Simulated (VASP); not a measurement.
# MgF2 (P4_2/mnm) in VASP: a series of runs

Runs on MgF2. Level: r2SCAN. Tasks: dielectric tensor.

Everything below comes from runs of VASP 6.6.1. Logs are shortened: lines on timing, memory, paths and dates and some standing lists are left out, and cuts for length are marked.

### 1 The cell of the first run

It takes space group P4_2/mnm (No. 136, tetragonal). The conventional cell has a = 4.622 Å, b = 4.622 Å, c = 3.016 Å, α = 90.00°, β = 90.00°, γ = 90.00°. Mg (site symmetry mmm) has 6 F at 1.98 to 1.99 Å within 2.6 Å. F (site symmetry m2m) has 3 Mg at 1.98 to 1.99 Å and 1 F at 2.58 Å within 2.6 Å.

### 2 Dielectric tensor, r2SCAN (uniaxial z strain -1.0%)

The input, INCAR:

```
SYSTEM = MgF2
  ALGO = Normal
  EDIFF = 1E-8
  ENCUT = 580
  GGA_COMPAT = .False.
  ISIF = 2
  ISMEAR = 0
  LASPH = .True.
  LCALCEPS = .True.
  LCHARG = .False.
  LMIXTAU = .True.
  LREAL = .False.
  LWAVE = .False.
  METAGGA = R2SCAN
  NELM = 120
  PREC = Accurate
  SIGMA = 0.01
```

The input, KPOINTS:

```
k-points
0
Gamma
  4 4 8
  0 0 0
```

The input, POSCAR:

```
MgF2
1.0
    4.6220159946      0.0000000000      0.0000000000
    0.0000000000      4.6220159946      0.0000000000
    0.0000000000      0.0000000000      3.0156506419
Mg F
2 4
Direct
    0.0000000000      0.0000000000      0.0000000000
    0.5000000000      0.5000000000      0.5000000000
    0.3024930229      0.3024930229      0.0000000000
    0.1975069771      0.8024930229      0.5000000000
    0.8024930229      0.1975069771      0.5000000000
    0.6975069771      0.6975069771      0.0000000000
```

Potentials or basis: VASP PAW PBE potentials, release 64 (Mg, F).

The run is started by

```console
$ cat potpaw_PBE.64/Mg/POTCAR potpaw_PBE.64/F/POTCAR > POTCAR
$ mpirun -np 1 vasp_std > vasp.out
```

OUTCAR:

```text
SYSTEM = MgF2
   EDIFF = 1E-8
   ENCUT = 580
   ISIF = 2
   ISMEAR = 0
   LASPH = .True.
   LREAL = .False.
   METAGGA = R2SCAN
   NELM = 120
   PREC = Accurate

 ion  position               nearest neighbor table
   1  0.000  0.000  0.000-   3 1.98   6 1.98   5 1.99   4 1.99   4 1.99   5 1.99   2 3.60   2 3.60
                             2 3.60   2 3.60   2 3.60   2 3.60   2 3.60   2 3.60
   2  0.500  0.500  0.500-   4 1.98   5 1.98   3 1.99   6 1.99   3 1.99   6 1.99   1 3.60   1 3.60
                             1 3.60   1 3.60   1 3.60   1 3.60   1 3.60   1 3.60
   3  0.302  0.302  0.000-   1 1.98   2 1.99   2 1.99
   4  0.198  0.802  0.500-   2 1.98   1 1.99   1 1.99
   5  0.802  0.198  0.500-   2 1.98   1 1.99   1 1.99
   6  0.698  0.698  0.000-   1 1.98   2 1.99   2 1.99

  LATTYP: Found a simple tetragonal cell.
 ALAT       =     4.6220159946
 C/A-ratio  =     0.6524535279

  Lattice vectors:

 A1 = (   4.6220159946,   0.0000000000,   0.0000000000)
 A2 = (   0.0000000000,   4.6220159946,   0.0000000000)
 A3 = (   0.0000000000,   0.0000000000,   3.0156506419)

Analysis of symmetry for initial positions (statically):
=====================================================================
 Subroutine PRICEL returns:
 Original cell was already a primitive cell.

 Routine SETGRP: Setting up the symmetry group for a
 simple tetragonal supercell.

 Subroutine GETGRP returns: Found 16 space group operations
 (whereof  8 operations were pure point group operations)
 out of a pool of 16 trial point group operations.

The static configuration has the point symmetry D_2h.
 The point group associated with its full space group is D_4h.

Analysis of symmetry for dynamics (positions and initial velocities):
=====================================================================
 Subroutine PRICEL returns:
 Original cell was already a primitive cell.

 Routine SETGRP: Setting up the symmetry group for a
 simple tetragonal supercell.

 Subroutine GETGRP returns: Found 16 space group operations
 (whereof  8 operations were pure point group operations)
 out of a pool of 16 trial point group operations.

The dynamic configuration has the point symmetry D_2h.
 The point group associated with its full space group is D_4h.

 Subroutine INISYM returns: Found 16 space group operations
 (whereof  8 operations are pure point group operations),
 and found     1 'primitive' translations

----------------------------------------------------------------------------------------

                                     Primitive cell

  volume of cell :      64.4234

  direct lattice vectors                    reciprocal lattice vectors
     4.622015995  0.000000000  0.000000000     0.216355807  0.000000000  0.000000000
     0.000000000  4.622015995  0.000000000     0.000000000  0.216355807  0.000000000
     0.000000000  0.000000000  3.015650642     0.000000000  0.000000000  0.331603398

  length of vectors
     4.622015995  4.622015995  3.015650642     0.216355807  0.216355807  0.331603398

  position of ions in fractional coordinates (direct lattice)
     0.000000000  0.000000000  0.000000000
     0.500000000  0.500000000  0.500000000
     0.302493023  0.302493023  0.000000000
     0.197506977  0.802493023  0.500000000
     0.802493023  0.197506977  0.500000000
     0.697506977  0.697506977  0.000000000

  ion indices of the primitive-cell ions
   primitive index   ion index
                 1           1
                 2           2
                 3           3
                 4           4
                 5           5
                 6           6

----------------------------------------------------------------------------------------

 KPOINTS: k-points

Automatic generation of k-mesh.
 Grid dimensions read from file:
 generate k-points for:    4    4    8

 Generating k-lattice:
[... 58 lines left out ...]
   LSORBIT =      F    spin-orbit coupling
   LASPH  =      T    aspherical Exc in radial PAW
   ENCUT  =  580.0 eV  42.63 Ry    6.53 a.u.   9.08  9.08  5.92*2*pi/ulx,y,z
   NELM   =    120;   NELMIN=  2; NELMDL= -5     # of ELM steps
   EDIFF  = 0.1E-07   stopping-criterion for ELM
   LREAL  =      F    real-space projection
   EDIFFG = 0.1E-06   stopping-criterion for IOM
   NSW    =      0    number of steps for IOM
   IBRION =     -1    ionic relax: 0-MD 1-quasi-New 2-CG
   NFREE  =      0    steps in history (QN), initial steepest desc. (CG)
   ISIF   =      2    stress and relaxation
   ISYM   =      2    0-nonsym 1-usesym 2-fastsym
   POTIM  = 0.5000    time-step for ionic-motion
   TEBEG  =    0.0;   TEEND  =   0.0 temperature during run
   PSTRESS=    0.0 pullay stress
   NELECT =      32.0000    total number of electrons
   NUPDOWN=      -1.0000    fix difference up-down
   EMIN   =  10.00;   EMAX   =-10.00  energy-range for DOS
   EFERMI =   0.00;   METHOD = LEGACY
   ISMEAR =     0;   SIGMA  =   0.01  broadening in eV -4-tet -1-fermi 0-gaus
   EFERMI_NEDOS =   21; number of points for ismear=-14 and -15
   IALGO  =     38    algorithm
   IMIX   =      4    mixing-type and parameters
     AMIX     =   0.40;   BMIX     =  1.00
     AMIX_MAG =   1.60;   BMIX_MAG =  1.00
  volume/ion in A,a.u.               =      10.74        72.46
  Fermi-wavevector in a.u.,A,eV,Ry     =   1.296513  2.450054 22.870656  1.680946
  Thomas-Fermi vector in A             =   2.427964
   LORBIT       =      0    0 simple, 1 ext, 2 COOP (PROOUT), +10 PAW based schemes
   METAGGA = R2SCAN    functional components
   LHFCALC =     F    Hartree Fock is set to
   AEXX    =    0.0000 exact exchange contribution
   IVDW    =     0    specifies the selected vdW correction
   LEPSILON=     F    determine dielectric tensor
   LRPA    =     F    only Hartree local field effects (RPA)
   LRPA       =     F
 non-spin polarized calculation
 Gauss-broadening in eV      SIGMA  =   0.01
  energy-cutoff  :      580.00
  volume of cell :       64.42
 maximum number of plane-waves:      2064
   NGX = 19   NGY = 19   NGZ = 11

 Total electronic dipole moment: p[elc]=(    -0.00000     0.00000    -0.00000 ) |e| Angst

 number of electron      32.0000016 magnetization

 Free energy of the ion-electron system (eV)
  ---------------------------------------------------
  ext. energy  EPLUGINS =         0.00000000
  ---------------------------------------------------
  free energy    TOTEN  =       -43.84459443 eV

  energy without entropy =      -43.84459443  energy(sigma->0) =      -43.84459443

 E-fermi :  -1.7161     XC(G=0): -10.3095

 val. band max:       -1.7873590656   @ k =   0.0000   0.0000   0.0000
 cond. band min:   10000.0000000000   @ k =   0.0000   0.0000   0.0000
 fundamental gap:  10001.7873590656
 Fermi energy:        -1.7161313670

 k-point     1 :       0.0000    0.0000    0.0000
  band No.  band energies     occupation
      1     -23.7036      2.00000
      2     -22.9126      2.00000
      3     -22.9126      2.00000
      4     -22.8117      2.00000
      5      -5.8938      2.00000
      6      -4.3572      2.00000
[... 541 lines left out ...]
     19   10000.0000      0.00000
     20   10000.0000      0.00000

 [... further k-points ...]

------------------------ aborting loop because EDIFF is reached ----------------------------------------

            Ionic dipole moment: p[ion]=(    -4.62202    -4.62202   -24.12521 ) |e| Angst

 Total electronic dipole moment: p[elc]=(    -0.00000     0.00000     0.00330 ) |e| Angst

 MACROSCOPIC STATIC DIELECTRIC TENSOR (including local field effects)
 ------------------------------------------------------
           1.900808     0.000000     0.000000
          -0.000000     1.900808     0.000000
           0.000000     0.000000     1.927613
 ------------------------------------------------------

 PIEZOELECTRIC TENSOR (including local field effects) (e Angst)
          XX          YY          ZZ          XY          YZ          ZX
  --------------------------------------------------------------------------------
  x     0.00000     0.00000     0.00000     0.00000     0.00000     0.00000
  y     0.00000     0.00000     0.00000     0.00000     0.00000     0.00000
  z     0.00000     0.00000     0.00000     0.00000     0.00000     0.00000

 PIEZOELECTRIC TENSOR (including local field effects) (C/m^2)
          XX          YY          ZZ          XY          YZ          ZX
  --------------------------------------------------------------------------------
  x     0.00000     0.00000     0.00000     0.00000     0.00000     0.00000
  y     0.00000     0.00000     0.00000     0.00000     0.00000     0.00000
  z     0.00000     0.00000     0.00000     0.00000     0.00000     0.00000

 BORN EFFECTIVE CHARGES (including local field effects) (in |e|, cummulative output)
 ---------------------------------------------------------------------------------
 ion    1
    1     1.96648     0.03711     0.00000
    2     0.03711     1.96648     0.00000
    3     0.00000     0.00000     2.04836
 ion    2
    1     1.96648    -0.03711     0.00000
    2    -0.03711     1.96648     0.00000
    3     0.00000     0.00000     2.04836
 ion    3
    1    -0.98324    -0.19856     0.00000
    2    -0.19856    -0.98324     0.00000
    3     0.00000     0.00000    -1.02418
 ion    4
    1    -0.98324     0.19856     0.00000
    2     0.19856    -0.98324     0.00000
    3     0.00000     0.00000    -1.02418
 ion    5
    1    -0.98324     0.19856     0.00000
    2     0.19856    -0.98324     0.00000
    3     0.00000     0.00000    -1.02418
 ion    6
    1    -0.98324    -0.19856     0.00000
    2    -0.19856    -0.98324     0.00000
    3     0.00000     0.00000    -1.02418

  FORCE on cell =-STRESS in cart. coord.  units (eV):
  Direction    XX          YY          ZZ          XY          YZ          ZX
  --------------------------------------------------------------------------------------
  -------------------------------------------------------------------------------------
  Total       -0.2436427     -0.2436427      0.3043291      0.0000000      0.0000000      0.0000000
  in kB       -6.0592656     -6.0592656      7.5685067      0.0000000      0.0000000      0.0000000
  external PRESSURE =      -1.5166748 kB  Pullay stress =       0.0000000 kB

 VOLUME and BASIS-vectors are now :
 -----------------------------------------------------------------------------
  energy-cutoff  :      580.00
  volume of cell :       64.42
      direct lattice vectors                 reciprocal lattice vectors
     4.622015995  0.000000000  0.000000000     0.216355807  0.000000000  0.000000000
     0.000000000  4.622015995  0.000000000     0.000000000  0.216355807  0.000000000
     0.000000000  0.000000000  3.015650642     0.000000000  0.000000000  0.331603398

 POSITION                                       TOTAL-FORCE (eV/Angst)
 -----------------------------------------------------------------------------------
      0.00000      0.00000      0.00000         0.000000     -0.000000     -0.000000
      2.31101      2.31101      1.50783         0.000000     -0.000000     -0.000000
      1.39813      1.39813      0.00000         0.005356      0.005356      0.000000
      0.91288      3.70914      1.50783        -0.005356      0.005356      0.000000
      3.70914      0.91288      1.50783         0.005356     -0.005356     -0.000000
      3.22389      3.22389      0.00000        -0.005356     -0.005356     -0.000000
 -----------------------------------------------------------------------------------
    total drift:                                0.000000     -0.000000      0.000000

  FREE ENERGIE OF THE ION-ELECTRON SYSTEM (eV)
  ---------------------------------------------------
  free  energy   TOTEN  =       -43.8445944268 eV

  energy  without entropy=      -43.8445944268  energy(sigma->0) =      -43.84459443
```

It took 12 min on 1 thread of Intel Xeon 6975P-C (Granite Rapids), shared host; peak memory 0.4 GiB.

What came out:

```
Band gap on the k mesh                  : 8.12 eV
Electronic dielectric tensor (diagonal) : 1.90, 1.90, 1.93
Born charges (mean of the diagonal)     : Mg +1.99; F -1.00 e
```

Electronic dielectric tensor:
```
1.90 0.00 0.00
0.00 1.90 0.00
0.00 0.00 1.93
```

Born effective charge tensors (e):
atom 1, Mg
```
1.97 0.04 0.00
0.04 1.97 0.00
0.00 0.00 2.05
```
atom 2, Mg
```
 1.97 -0.04  0.00
-0.04  1.97  0.00
 0.00  0.00  2.05
```
atom 3, F
```
-0.98 -0.20  0.00
-0.20 -0.98  0.00
 0.00  0.00 -1.02
```
atom 4, F
```
-0.98  0.20  0.00
 0.20 -0.98  0.00
 0.00  0.00 -1.02
```
atom 5, F
```
-0.98  0.20  0.00
 0.20 -0.98  0.00
 0.00  0.00 -1.02
```
atom 6, F
```
-0.98 -0.20  0.00
-0.20 -0.98  0.00
 0.00  0.00 -1.02
```

Dipole moments of the cell (e·Å, modulo the quantum): ionic -4.622, -4.622, -24.125; electronic 0.000, 0.000, 0.003

Caveat: the cell differs from its parent crystal (uniaxial z strain -1.0%); the structure was generated, so it needn't be the stable form of MgF2; the PAW data sets were made with another functional, which shifts forces and pressure a little. A k mesh can miss the band edges.

[end of part 1 of 3]

The gap in the log of VASP goes by the Fermi energy; the results here count the filled bands.